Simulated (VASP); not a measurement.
Input of a VASP 6.6.1 run:

File INCAR:

```
PREC = Accurate
ENCUT = 1330
EDIFF = 1E-6
ISMEAR = 0
SIGMA = 0.1
LREAL = F
LASPH = T
NELM = 120
ALGO = Normal
ISIF = 2
LWAVE = F
LCHARG = F
NBANDS = 16
GGA_COMPAT = F
```

The input KPOINTS:

```
regular mesh
0
Gamma
  8 8 8
```

File POSCAR:

```
TiN
1.0
    0.0000000000      2.0864398281      2.0864398281
    2.0864398281      0.0000000000      2.0864398281
    2.0864398281      2.0864398281      0.0000000000
Ti N
1 1
Direct
    0.0000000000      0.0000000000      0.0000000000
    0.5000000000      0.5000000000      0.5000000000
```

Potentials or basis: VASP PAW LDA potentials, release 64 (Ti_sv, N_h).

Command:

```console
$ cat potpaw_LDA.64/Ti_sv/POTCAR potpaw_LDA.64/N_h/POTCAR > POTCAR
$ mpirun -np 1 vasp_std > vasp.out
```

Task: What does it give for the band gap on the k mesh?

Result: Zero (an odd number of electrons rules out a gap without spin polarisation).

Task: Estimate the pressure.

Result: 0.9 GPa.

Caveat: an odd number of electrons without spin polarisation forces a metal; a magnetic or distorted state may lie lower.

Cost: the LDA single point behind this (2 atoms in its input) needed 39 s on one MPI rank of AMD EPYC 7R43 (Zen 3). The host was shared with other jobs, which can slow a run.
